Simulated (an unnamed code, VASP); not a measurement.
# One calculation of Si4NiPt3, two programs

```xyz
8
Lattice="3.5002 2.0209 2.7215 -3.5002 2.0209 2.7215 0.0000 -4.0417 2.7215" Properties=species:S:1:pos:R:3 pbc="T T T"
Si   -1.2000   -1.1846    5.0412
Si   -0.4259    1.6316    5.0412
Si    0.0000    0.0000    1.3057
Si    1.6259   -0.4470    5.0412
Ni    0.0000    0.0000    6.7012
Pt    1.3670    1.1854    3.1760
Pt    0.3431   -1.7766    3.1760
Pt   -1.7101    0.5912    3.1760
```

Alike in both runs: functional PBE; k mesh 6 × 6 × 6; occupations gaussian, width 0.1 eV; no spin polarisation.

The unnamed code relaxed the structure, and its values are those at the end. VASP's run is a single point on that final structure, the one shown.

```csv
,VASP,unnamed code
version,VASP 6.6.1,unnamed code
potentials or method,"VASP PAW PBE potentials, release 64 (Si, Ni, Pt)","scalar-relativistic, plane waves, PAW"
plane-wave cutoff (eV),600,420
valence electrons in the cell,56,88
```

|  | VASP | unnamed code | unnamed code less VASP |
| --- | --- | --- | --- |
| gap on the k mesh at the Fermi level (eV) | none | none | - |
| pressure (GPa) | 0.0 | 0.0 | -0.03 |
| rms of the force components (eV/Å) | 0.009 | 0.009 | +0.0005 |

A gap of «none» marks a metal or a gap that the smearing closes. VASP's potentials hold 56 valence electrons a cell and the unnamed code's 88, so a difference there can come from the potentials and not from the codes.

Spin-orbit coupling is off throughout.

Cost of the runs:

- unnamed code: 55 s of wall time on 4 threads of an AMD EPYC (Zen 3), started by `dft run input.yaml --threads 4 --pin off --max-ram 8192MiB --backend cpu --events-out ev --progress --plain --runs-dir out`.

Each run was timed once on a shared host, so it is rough. The unnamed code's time covers its whole relaxation, of 4 steps. The unnamed code was a development build.
